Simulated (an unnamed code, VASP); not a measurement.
# Two plane-wave programs on CoPtO2

```
Co Pt O
1.0
     1.38457    0.79938    6.05050
    -1.38457    0.79938    6.05050
     0.00000   -1.59877    6.05050
Co Pt O
1 1 2
Direct
  0.50000 0.50000 0.50000
  0.00000 0.00000 0.00000
  0.88765 0.88765 0.88765
  0.11235 0.11235 0.11235
```

Change from the starting cell: strain -0.030 along x and y, +0.015 along z, atoms carried along.

Alike in both runs: task single point; functional PBE; k mesh 18 × 18 × 18; occupations gaussian, width 0.15 eV; no spin polarisation.

|  | VASP | unnamed code |
| --- | --- | --- |
| version | VASP 6.6.1 | unnamed code |
| potentials or method | VASP PAW PBE potentials, release 64 (Co, Pt, O) | scalar-relativistic, plane waves, PAW |
| plane-wave cutoff (eV) | 520 | 420 |
| valence electrons in the cell | 31 | 47 |

```tsv
	VASP	unnamed code	unnamed code less VASP
gap on the k mesh at the Fermi level (eV)	none	none	-
pressure (GPa)	10.5	10.6	+0.12
traceless stress, the component that is largest in VASP (GPa)	-10.60	-10.97	-0.372
rms of the force components (eV/Å)	0.259	0.248	-0.0114
```

Atom by atom the forces differ by 0.011 eV/Å (rms over components). A gap of «none» marks a metal or a gap that the smearing closes. VASP's potentials hold 31 valence electrons a cell and the unnamed code's 47, so a difference there can come from the potentials and not from the codes.

Neither program's run includes spin-orbit coupling.

Time and hardware:

|  | VASP | unnamed code |
| --- | --- | --- |
| wall time | not given | 44 s |
| run on | 1 core | 2 threads |
| processor | AMD EPYC 9755 | Intel Xeon at 2.5 GHz (Skylake/Cascade Lake) |
| launch command | `mpirun -np 1 vasp_std > vasp.out` | `dft run input.yaml --threads 2 --pin off --max-ram 5120MiB --backend cpu --events-out ev --progress --plain --runs-dir out` |

Each time is that of a single run on a shared host, so it is rough. A time includes anything else that the run computed. The unnamed code was a development build.
